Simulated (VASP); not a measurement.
# Zr2N (P4_2/mnm) in VASP: notebook, part 2 of 2

VASP 6.6.1. Earlier steps stand in the parts before.

### 3 Single point, PBEsol (strain -0.080 along x and y, -0.040 along z)

Contents of INCAR:

```
SYSTEM = Zr2N
PREC = Accurate
ENCUT = 520
EDIFF = 1E-6
ISMEAR = 0
SIGMA = 0.15
LREAL = .False.
LASPH = .True.
NELM = 80
ALGO = Normal
ISIF = 2
LWAVE = .False.
LCHARG = .False.
GGA = PS
NBANDS = 38
```

Contents of KPOINTS:

```
Automatic mesh
0
Gamma
  10 10 14
  0 0 0
```

Contents of POSCAR:

```
Zr2N
1.0
    4.9404449362      0.0000000000      0.0000000000
    0.0000000000      4.9404449362      0.0000000000
    0.0000000000      0.0000000000      3.1417180790
Zr N
4 2
Direct
    0.2962523213      0.2962523213      0.0000000000
    0.7037476787      0.7037476787      0.0000000000
    0.7962523213      0.2037476787      0.5000000000
    0.2037476787      0.7962523213      0.5000000000
    0.0000000000      0.0000000000      0.0000000000
    0.5000000000      0.5000000000      0.5000000000
```

Potentials or basis: VASP PAW PBE potentials, release 64 (Zr_sv, N).

Run with:

```sh
> cat potpaw_PBE.64/Zr_sv/POTCAR potpaw_PBE.64/N/POTCAR > POTCAR
> mpirun -np 1 vasp_std > vasp.out
```

OUTCAR:

```text
SYSTEM = Zr2N
   PREC = Accurate
   ENCUT = 520
   EDIFF = 1E-6
   ISMEAR = 0
   LREAL = .False.
   LASPH = .True.
   NELM = 80
   ISIF = 2
   GGA = PS

 ion  position               nearest neighbor table
   1  0.296  0.296  0.000-   5 2.07   6 2.12   6 2.12   2 2.85   4 2.96   3 2.96   4 2.96   3 2.96
                             4 2.96   4 2.96   3 2.96   3 2.96   2 3.55   2 3.55
   2  0.704  0.704  0.000-   5 2.07   6 2.12   6 2.12   1 2.85   4 2.96   3 2.96   4 2.96   3 2.96
                             3 2.96   3 2.96   4 2.96   4 2.96   1 3.55   1 3.55
   3  0.796  0.204  0.500-   6 2.07   5 2.12   5 2.12   4 2.85   1 2.96   1 2.96   2 2.96   2 2.96
                             2 2.96   2 2.96   1 2.96   1 2.96   4 3.55   4 3.55
   4  0.204  0.796  0.500-   6 2.07   5 2.12   5 2.12   3 2.85   1 2.96   1 2.96   2 2.96   2 2.96
                             1 2.96   1 2.96   2 2.96   2 2.96   3 3.55   3 3.55
   5  0.000  0.000  0.000-   1 2.07   2 2.07   3 2.12   4 2.12   3 2.12   4 2.12
   6  0.500  0.500  0.500-   3 2.07   4 2.07   1 2.12   2 2.12   1 2.12   2 2.12

  LATTYP: Found a simple tetragonal cell.
 ALAT       =     4.9404449362
 C/A-ratio  =     0.6359180437

  Lattice vectors:

 A1 = (   4.9404449362,   0.0000000000,   0.0000000000)
 A2 = (   0.0000000000,   4.9404449362,   0.0000000000)
 A3 = (   0.0000000000,   0.0000000000,   3.1417180790)

Analysis of symmetry for initial positions (statically):
=====================================================================
 Subroutine PRICEL returns:
 Original cell was already a primitive cell.

 Routine SETGRP: Setting up the symmetry group for a
 simple tetragonal supercell.

 Subroutine GETGRP returns: Found 16 space group operations
 (whereof  8 operations were pure point group operations)
 out of a pool of 16 trial point group operations.

The static configuration has the point symmetry D_2h.
 The point group associated with its full space group is D_4h.

Analysis of symmetry for dynamics (positions and initial velocities):
=====================================================================
 Subroutine PRICEL returns:
[... 137 lines left out ...]
     AMIX     =   0.40;   BMIX     =  1.00
     AMIX_MAG =   1.60;   BMIX_MAG =  1.00
  volume/ion in A,a.u.               =      12.78        86.25
  Fermi-wavevector in a.u.,A,eV,Ry     =   1.491595  2.818707 30.271017  2.224857
  Thomas-Fermi vector in A             =   2.604230
   LORBIT       =      0    0 simple, 1 ext, 2 COOP (PROOUT), +10 PAW based schemes
   GGA     = PS    functional components
   LHFCALC =     F    Hartree Fock is set to
   AEXX    =    0.0000 exact exchange contribution
   IVDW    =     0    specifies the selected vdW correction
   LEPSILON=     F    determine dielectric tensor
   LRPA    =     F    only Hartree local field effects (RPA)
 non-spin polarized calculation
 Gauss-broadening in eV      SIGMA  =   0.15
  energy-cutoff  :      520.00
  volume of cell :       76.68
 maximum number of plane-waves:      2082
 NGX is ok and might be reduce to    40

 number of electron      57.9999998 magnetization

 Free energy of the ion-electron system (eV)
  ---------------------------------------------------
  ext. energy  EPLUGINS =         0.00000000
  ---------------------------------------------------
  free energy    TOTEN  =       -58.96073684 eV

  energy without entropy =      -58.92166057  energy(sigma->0) =      -58.94119871

 E-fermi :  12.5652     XC(G=0): -13.0097

 val. band max:       12.5642518518   @ k =   0.2000   0.0000   0.0000
 cond. band min:      12.5683272467   @ k =   0.3000   0.3000   0.0714
 fundamental gap:      0.0040753949
 Fermi energy:        12.5652071588

 k-point     1 :       0.0000    0.0000    0.0000
  band No.  band energies     occupation
      1     -35.5972      2.00000
      2     -35.2028      2.00000
      3     -35.2028      2.00000
      4     -35.0587      2.00000
      5     -15.6328      2.00000
      6     -14.2679      2.00000
[... 973 lines left out ...]
     37      16.4112      0.00000
     38      17.3358      0.00000

 [... further k-points ...]
[... 5 lines left out ...]
  --------------------------------------------------------------------------------------
  -------------------------------------------------------------------------------------
  Total       30.1184101     30.1184101     24.5487951     -0.0000000      0.0000000      0.0000000
  in kB      629.2790710    629.2790710    512.9103058     -0.0000000      0.0000000      0.0000000
  external PRESSURE =     590.4894826 kB  Pullay stress =       0.0000000 kB

 VOLUME and BASIS-vectors are now :
 -----------------------------------------------------------------------------
  energy-cutoff  :      520.00
  volume of cell :       76.68
      direct lattice vectors                 reciprocal lattice vectors
     4.940444936  0.000000000  0.000000000     0.202410919  0.000000000  0.000000000
     0.000000000  4.940444936  0.000000000     0.000000000  0.202410919  0.000000000
     0.000000000  0.000000000  3.141718079     0.000000000  0.000000000  0.318297178

 POSITION                                       TOTAL-FORCE (eV/Angst)
 -----------------------------------------------------------------------------------
      1.46362      1.46362      0.00000        -0.332113     -0.332113      0.000000
      3.47683      3.47683      0.00000         0.332113      0.332113      0.000000
      3.93384      1.00660      1.57086        -0.332113      0.332113      0.000000
      1.00660      3.93384      1.57086         0.332113     -0.332113      0.000000
      0.00000      0.00000      0.00000        -0.000000      0.000000      0.000000
      2.47022      2.47022      1.57086        -0.000000      0.000000      0.000000
 -----------------------------------------------------------------------------------
    total drift:                                0.000000     -0.000000     -0.000000

  FREE ENERGIE OF THE ION-ELECTRON SYSTEM (eV)
  ---------------------------------------------------
  free  energy   TOTEN  =       -58.9607368421 eV

  energy  without entropy=      -58.9216605696  energy(sigma->0) =      -58.94119871
```

OSZICAR:

```text
N       E                     dE             d eps       ncg     rms          rms(c)
DAV:   1     0.603217525323E+03    0.60322E+03   -0.31898E+04 12768   0.159E+03
DAV:   2    -0.109208616332E+02   -0.61414E+03   -0.59560E+03 14246   0.472E+02
DAV:   3    -0.631578604380E+02   -0.52237E+02   -0.51378E+02 19988   0.112E+02
DAV:   4    -0.665480441874E+02   -0.33902E+01   -0.33811E+01 18448   0.252E+01
DAV:   5    -0.666378694495E+02   -0.89825E-01   -0.89800E-01 17438   0.406E+00    0.560E+01
DAV:   6    -0.588513453607E+02    0.77865E+01   -0.39558E+01 15828   0.293E+01    0.256E+01
DAV:   7    -0.589515923700E+02   -0.10025E+00   -0.45331E+00 16888   0.774E+00    0.121E+01
DAV:   8    -0.589736663298E+02   -0.22074E-01   -0.35535E-01 15590   0.307E+00    0.124E+00
DAV:   9    -0.589634844405E+02    0.10182E-01   -0.16421E-01 16246   0.157E+00    0.756E-01
DAV:  10    -0.589606738980E+02    0.28105E-02   -0.29881E-02 15960   0.934E-01    0.184E-01
DAV:  11    -0.589607844724E+02   -0.11057E-03   -0.10116E-03 15906   0.206E-01    0.489E-02
DAV:  12    -0.589607404668E+02    0.44006E-04   -0.12459E-04 17168   0.555E-02    0.193E-02
DAV:  13    -0.589607373193E+02    0.31475E-05   -0.19167E-05 15334   0.212E-02    0.471E-03
DAV:  14    -0.589607368421E+02    0.47724E-06   -0.70575E-07  9090   0.525E-03
   1 F= -.58960737E+02 E0= -.58941199E+02  d E =-.390763E-01
```

stdout:

```text
POSCAR found type information on POSCAR ZrN
 POSCAR found :  2 types and       6 ions
 scaLAPACK will be used
 -----------------------------------------------------------------------------
|                                                                             |
|                                                                             |
|     You enforced a specific xc type in the INCAR file but a different       |
|     I HOPE YOU KNOW WHAT YOU ARE DOING!                                     |
|                                                                             |
 -----------------------------------------------------------------------------

 LDA part: xc-table for (Slater+PW92), standard interpolation
 POSCAR, INCAR and KPOINTS ok, starting setup
 FFT: planning ... GRIDC
 FFT: planning ... GRID_SOFT
 FFT: planning ... GRID
 WAVECAR not read
 entering main loop
```

Run time: 4.3 min. Hardware: 1 thread of AMD EPYC 9R45 (Zen 5), shared host; peak memory 0.42 GiB.

What came out:

| Quantity | Value |
| --- | --- |
| Free energy | -58.9607 eV |
| Pressure | 59.0 GPa |
| Largest force | 0.470 eV/Å |
| Band gap on the k mesh | zero (bands 29 and 30 overlap by 2.71 eV) |

Forces on the atoms (eV/Å):
```
Zr  -0.332 -0.332  0.000
Zr   0.332  0.332  0.000
Zr  -0.332  0.332  0.000
Zr   0.332 -0.332  0.000
N    0.000  0.000  0.000
N    0.000  0.000  0.000
```

Stress tensor (GPa, compression positive):
```
62.93  0.00  0.00
 0.00 62.93  0.00
 0.00  0.00 51.29
```

Caveat: the cell differs from its parent crystal (strain -0.080 along x and y, -0.040 along z); the stress differs along the axes, from 51 to 63 GPa; the PAW data sets were made with another functional, which shifts forces and pressure a little.

### 4 Single point, PBEsol (strain -0.080 along x and y, +0.000 along z)

Contents of INCAR:

```
SYSTEM = Zr2N
ALGO = Normal
EDIFF = 1E-7
ENCUT = 520
GGA = PS
ISIF = 2
ISMEAR = 0
LASPH = .True.
LCHARG = .True.
LELF = .True.
LREAL = .False.
LVHAR = .True.
LWAVE = .False.
NBANDS = 38
NELM = 100
PREC = Accurate
SIGMA = 0.15
```

Contents of KPOINTS:

```
k-points
0
Gamma
  10 10 14
  0 0 0
```

POSCAR: that of step 3 with these lines changed.

```diff
@@ -4,3 +4,3 @@
     0.0000000000      4.9404449362      0.0000000000
-    0.0000000000      0.0000000000      3.1417180790
+    0.0000000000      0.0000000000      3.2726229990
 Zr N
```

Run with:

```sh
> cat potpaw_PBE.64/Zr_sv/POTCAR potpaw_PBE.64/N/POTCAR > POTCAR
> mpirun -np 1 vasp_std > vasp.out
```

Run time: 4.9 min. Hardware: 1 thread of AMD EPYC 9R45 (Zen 5), shared host; peak memory 0.43 GiB.

Results (log left out):

```
Free energy            : -59.7570 eV
Pressure               : 43.7 GPa
Largest force          : 0.181 eV/Å
Band gap on the k mesh : zero (bands 29 and 30 overlap by 2.25 eV)
```

Forces on the atoms (eV/Å):
```
Zr  -0.128 -0.128  0.000
Zr   0.128  0.128  0.000
Zr  -0.128  0.128  0.000
Zr   0.128 -0.128  0.000
N    0.000  0.000  0.000
N    0.000  0.000  0.000
```

Stress tensor (GPa, compression positive):
```
51.05  0.00  0.00
 0.00 51.05  0.00
 0.00  0.00 29.09
```

Levels at points of the mesh, in eV from the Fermi level:
```
           k point  band 25  band 26  band 27  band 28  band 29  band 30  band 31  band 32  band 33  band 34
(0.00, 0.00, 0.00)    -3.76    -2.22    -0.08     0.96     0.96     0.98     1.07     1.32     1.32     1.92
(0.50, 0.00, 0.00)    -2.01    -2.01    -1.11    -1.11     1.01     1.01     1.79     1.79     2.68     2.68
(0.50, 0.50, 0.00)    -1.54    -1.54    -1.14    -1.14     0.88     0.88     1.14     1.14     1.75     1.75
(0.00, 0.00, 0.50)    -1.56    -1.56    -1.35    -1.35    -1.16    -1.16     2.48     2.48     3.46     3.46
(0.50, 0.00, 0.50)    -2.30    -2.30    -0.97    -0.97    -0.94    -0.94     1.81     1.81     4.17     4.17
(0.50, 0.50, 0.50)    -2.07    -2.07    -1.07    -1.07    -0.16    -0.16     1.52     1.52     3.29     3.29
```

Caveat: the cell differs from its parent crystal (strain -0.080 along x and y, +0.000 along z); the stress differs along the axes, from 29 to 51 GPa; the PAW data sets were made with another functional, which shifts forces and pressure a little.

### 5 Summary

```tsv
cell	gap on the mesh (eV)	pressure (GPa)	largest force (eV/Å)
a = 4.940, b = 4.940, c = 3.011 Å, 6 atoms	none	77.1	1.00
a = 4.940, b = 4.940, c = 3.142 Å, 6 atoms	none	59.0	0.47
a = 4.940, b = 4.940, c = 3.273 Å, 6 atoms	none	43.7	0.18
```

Alike in all rows: task single point; level PBEsol; potentials or basis VASP PAW PBE potentials, release 64 (Zr_sv, N); no spin polarisation; k mesh 10 × 10 × 14; cutoff (eV) 520; smearing gaussian 0.15 eV.

Caveats: the PAW data sets were made with another functional, which shifts forces and pressure a little; the cell stands under pressure (at least some runs); the stress differs along the axes, from 51 to 63 GPa (at least some runs); the stress differs along the axes, from 29 to 51 GPa (at least some runs).

Total energies depend on the potentials used, so only differences within one code and one set of settings carry meaning.
